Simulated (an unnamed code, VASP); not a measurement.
AlGa3N4: VASP beside the unnamed code

```
Al Ga N
1.0
     0.00000   -3.16498    0.00000
     0.00359    0.00000   -5.47849
    10.13470    0.00000    0.00014
Al Ga N
2 6 8
Cartesian
  8.6985 -1.5825 -1.8222
  3.5561 -1.5825 -1.8223
  0.9785 -1.5825 -3.6436
  6.1208 -1.5825 -3.6435
  0.9762 0.0000 -0.9228
  6.1186 0.0000 -0.9227
  3.5541 0.0000 -4.5680
  8.6965 0.0000 -4.5679
  9.3119 -1.5825 -3.6151
  4.1696 -1.5825 -3.6152
  9.2998 0.0000 -0.9510
  4.1574 0.0000 -0.9511
  1.6030 0.0000 -4.5678
  6.7454 0.0000 -4.5677
  1.6567 -1.5825 -1.8227
  6.7990 -1.5825 -1.8226
```

Alike in both runs: task single point; functional PBEsol; k mesh 8 × 5 × 3; occupations gaussian, width 0.05 eV; no spin polarisation.

|  | VASP | unnamed code |
| --- | --- | --- |
| version | VASP 6.6.1 | unnamed code |
| potentials or method | VASP PAW PBE potentials, release 64 (Al, Ga_d, N) | scalar-relativistic, plane waves, PAW |
| plane-wave cutoff (eV) | 520 | 420 |
| valence electrons in the cell | 124 | 124 |

The unnamed code gave:

```
gap on the k mesh at the Fermi level (eV)                     : 2.38
least direct gap on the mesh (eV)                             : 2.38
pressure (GPa)                                                : 3.7
traceless stress, the component that is largest in VASP (GPa) : 5.98
rms of the force components (eV/Å)                            : 0.741
```

What did VASP give for the same quantities?

gap on the k mesh at the Fermi level (eV): 2.40; least direct gap on the mesh (eV): 2.40; pressure (GPa): 3.5; traceless stress, the component that is largest in VASP (GPa): 5.96; rms of the force components (eV/Å): 0.731.

VASP's potentials were made for PBE, not for PBEsol. Atom by atom the forces differ by 0.011 eV/Å (rms over components). With one functional, cell and mesh, what is left measures potentials, basis and numerics.

Cost of the runs:

- unnamed code: 27 s of wall time on 2 threads of an Arm Neoverse V2, started by `dft run input.yaml --threads 2 --pin off --max-ram 5120MiB --backend cpu --events-out ev --progress --plain --runs-dir out`.

Each time is that of a single run on a host shared with other jobs, which can slow it. A time includes anything else that the run computed. The unnamed code was a development build. These times show the scale of the cost.
